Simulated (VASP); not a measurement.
# V (Im-3m) in VASP: further runs, part 2 of 2

VASP 6.6.1.

## Step 3: Single point, PBE

This run uses another cell than the first one, of 8.17 Å³/atom.

INCAR

```
PREC = Accurate
ENCUT = 500
EDIFF = 1E-6
ISMEAR = -1
SIGMA = 0.05
LREAL = False
LASPH = True
NELM = 120
ALGO = Normal
ISIF = 2
LWAVE = False
LCHARG = False
GGA = PE
NBANDS = 12
GGA_COMPAT = False
```

KPOINTS

```
Automatic mesh
0
Gamma
  21 21 21
```

POSCAR

```
V
1.0
   -1.2687039406      1.2687039406      1.2687039406
    1.2687039406     -1.2687039406      1.2687039406
    1.2687039406      1.2687039406     -1.2687039406
V
1
Direct
    0.0000000000      0.0000000000      0.0000000000
```

Potentials or basis: VASP PAW PBE potentials, release 64 (V_sv).

Started as:

```
$ cat potpaw_PBE.64/V_sv/POTCAR > POTCAR
$ mpirun -np 1 vasp_std > vasp.out
```

OUTCAR:

```text
PREC = Accurate
   ENCUT = 500
   EDIFF = 1E-6
   ISMEAR = -1
   LREAL = False
   LASPH = True
   NELM = 120
   ISIF = 2
   GGA = PE

 ion  position               nearest neighbor table
   1  0.000  0.000  0.000-

  LATTYP: Found a body centered cubic cell.
 ALAT       =     2.5374078812

  Lattice vectors:

 A1 = (  -1.2687039406,   1.2687039406,   1.2687039406)
 A2 = (   1.2687039406,  -1.2687039406,   1.2687039406)
[... 536 lines left out ...]
     10      21.8691      0.00000
     11      41.1106      0.00000
     12      41.5589      0.00000

 [... further k-points ...]

------------------------ aborting loop because EDIFF is reached ----------------------------------------

  FORCE on cell =-STRESS in cart. coord.  units (eV):
  Direction    XX          YY          ZZ          XY          YZ          ZX
  --------------------------------------------------------------------------------------
  -------------------------------------------------------------------------------------
  Total       11.4800396     11.4800396     11.4800396      0.0000000      0.0000000     -0.0000000
  in kB     2251.7133946   2251.7133946   2251.7133946      0.0000000      0.0000000     -0.0000000
  external PRESSURE =    2251.7133946 kB  Pullay stress =       0.0000000 kB

 VOLUME and BASIS-vectors are now :
 -----------------------------------------------------------------------------
  energy-cutoff  :      500.00
  volume of cell :        8.17
      direct lattice vectors                 reciprocal lattice vectors
    -1.268703941  1.268703941  1.268703941     0.000000000  0.394102977  0.394102977
     1.268703941 -1.268703941  1.268703941     0.394102977  0.000000000  0.394102977
     1.268703941  1.268703941 -1.268703941     0.394102977  0.394102977  0.000000000

 POSITION                                       TOTAL-FORCE (eV/Angst)
 -----------------------------------------------------------------------------------
      0.00000      0.00000      0.00000        -0.000000      0.000000     -0.000000
 -----------------------------------------------------------------------------------
    total drift:                                0.000000      0.000000     -0.000000

  FREE ENERGIE OF THE ION-ELECTRON SYSTEM (eV)
  ---------------------------------------------------
  free  energy   TOTEN  =        -6.4449838401 eV

  energy  without entropy=       -6.4348700076  energy(sigma->0) =       -6.43992692
```

OSZICAR:

```text
N       E                     dE             d eps       ncg     rms          rms(c)
DAV:   1     0.813601248902E+02    0.81360E+02   -0.68174E+03  6948   0.124E+03
DAV:   2    -0.600392060590E+01   -0.87364E+02   -0.84010E+02  7132   0.325E+02
DAV:   3    -0.690225395075E+01   -0.89833E+00   -0.89664E+00  7324   0.382E+01
DAV:   4    -0.690533066976E+01   -0.30767E-02   -0.30767E-02  7292   0.233E+00
DAV:   5    -0.690535443991E+01   -0.23770E-04   -0.23770E-04  7328   0.192E-01    0.392E+01
DAV:   6    -0.648450660320E+01    0.42085E+00   -0.62460E-01  7060   0.146E+01    0.165E+01
DAV:   7    -0.644769499918E+01    0.36812E-01   -0.71698E-02  7584   0.476E+00    0.342E+00
DAV:   8    -0.644517700431E+01    0.25180E-02   -0.14550E-02  6888   0.204E+00    0.195E-01
DAV:   9    -0.644498501445E+01    0.19199E-03   -0.29268E-04  7204   0.303E-01    0.239E-02
DAV:  10    -0.644498326682E+01    0.17476E-05   -0.52460E-06  7388   0.332E-02    0.332E-03
DAV:  11    -0.644498384013E+01   -0.57332E-06   -0.47100E-08  3740   0.338E-03
   1 F= -.64449838E+01 E0= -.64399269E+01  d E =-.101138E-01
```

stdout:

```text
POSCAR found type information on POSCAR V
 POSCAR found :  1 types and       1 ions
 scaLAPACK will be used
 LDA part: xc-table for (Slater+PW92), standard interpolation
 POSCAR, INCAR and KPOINTS ok, starting setup
 FFT: planning ... GRIDC
 FFT: planning ... GRID_SOFT
 FFT: planning ... GRID
 WAVECAR not read
 entering main loop
```

It took 12 s on 1 thread of Intel Xeon 8481C, shared host; peak memory 0.14 GiB.

What came out:

| Property | Result |
| --- | --- |
| Free energy | -6.4450 eV |
| Pressure | 225.2 GPa |
| Band gap on the k mesh | zero (an odd number of electrons rules out a gap without spin polarisation) |

Levels at points of the mesh, in eV from the Fermi level:
```tsv
k point	band 4	band 5	band 6	band 7	band 8	band 9
(0.00, 0.00, 0.00)	-35.40	-6.66	0.11	0.11	0.11	3.75
```

Caveat: the cell stands under pressure.

## Step 4: Relaxation of cell and atoms, PBE, target pressure 220 GPa, at which the enthalpy is minimised

This run uses another cell than the first one, of 8.21 Å³/atom.

INCAR

```
SYSTEM = V
PREC     = Accurate       ! precision mode
ENCUT    = 500            ! plane-wave cutoff, eV
EDIFF    = 1E-7           ! SCF threshold, eV
ISMEAR   = -1             ! smearing method
SIGMA    = 0.05           ! smearing width, eV
LREAL    = .FALSE.        ! projectors in reciprocal space
LASPH    = .TRUE.         ! aspherical terms in the spheres
NELM     = 120            ! most SCF steps
ALGO     = Normal         ! electronic algorithm
ISIF     = 3              ! what is computed and relaxed
LWAVE    = .FALSE.        ! write WAVECAR
LCHARG   = .FALSE.        ! write CHGCAR
GGA      = PE             ! functional
IBRION   = 2              ! ionic algorithm
NSW      = 60             ! ionic steps
EDIFFG   = -0.005         ! ionic threshold
PSTRESS  = 2200.0       
GGA_COMPAT= .FALSE.      
NELMIN   = 4
```

KPOINTS

```
regular mesh
0
G
  21 21 21
  0 0 0
```

POSCAR

```
V
1.0
   -1.2708487378      1.2708487378      1.2708487378
    1.2708487378     -1.2708487378      1.2708487378
    1.2708487378      1.2708487378     -1.2708487378
V
1
Direct
    0.0000000000      0.0000000000      0.0000000000
```

Started as:

```
$ cat potpaw_PBE.64/V_sv/POTCAR > POTCAR
$ mpirun -np 1 vasp_std > vasp.out
```

It took 24 s on 1 thread of Intel Xeon 8481C, shared host; peak memory 0.14 GiB.

It converged, with:

```
Free energy                                                : -6.5176 eV
Relaxed volume                                             : 8.22 Å³/atom
Relaxed cell                                               : a = 2.202 Å, b = 2.202 Å, c = 2.202 Å, α = 109.47°, β = 109.47°, γ = 109.47°
Space group after relaxing (to 0.1 Å)                      : Im-3m (No. 229)
Energy change on relaxing (the run minimises the enthalpy) : -14.7 meV/atom
Ionic steps                                                : 3
Pressure after relaxing                                    : 220.0 GPa
Band gap on the k mesh                                     : zero (an odd number of electrons rules out a gap without spin polarisation)
```

The path:
```
step  energy change (eV)  largest force (eV/Å)  pressure (GPa)  volume (Å³)
   1              0.0000                0.0000          221.04         8.21
   2             -0.0865                0.0000          214.82         8.27
   3             -0.0147                0.0000          219.99         8.22
```

Final structure:
```yaml
crystal:
  lattice:
    - [-1.27140, 1.27140, 1.27140]
    - [1.27140, -1.27140, 1.27140]
    - [1.27140, 1.27140, -1.27140]
  atoms:
    - { symbol: V, position: [0.00000, 0.00000, 0.00000] }
```

Levels at points of the mesh, in eV from the Fermi level:
```
           k point  band 2  band 3  band 4  band 5  band 6  band 7  band 8  band 9  band 10
(0.00, 0.00, 0.00)  -35.42  -35.42  -35.42   -6.68    0.12    0.12    0.12    3.74     3.74
```

Caveat: the cell is relaxed towards a set pressure, so the run minimises the enthalpy, not the energy.

## Step 5: Summary

| task | cell | cutoff (eV) | gap on the mesh (eV) | pressure (GPa) |
| --- | --- | --- | --- | --- |
| relaxation of cell and atoms | relaxed from a = 2.597 Å, angles 109.5°, 1 atom | 600 | none | 0.0 |
| single point | a = 2.197 Å, angles 109.5°, 1 atom | 500 | none | 225.2 |
| relaxation of cell and atoms | relaxed to 220 GPa from a = 2.201 Å, angles 109.5°, 1 atom | 500 | none | 220.0 |

Alike in all rows: level PBE; potentials or basis VASP PAW PBE potentials, release 64 (V_sv); no spin polarisation; k mesh 21 × 21 × 21; smearing fermi-dirac 0.05 eV.

Caveats: the cell stands under pressure (at least some runs); the cell is relaxed towards a set pressure, so the run minimises the enthalpy, not the energy (at least some runs).

Total energies depend on the potentials used, so only differences within one code and one set of settings carry meaning.
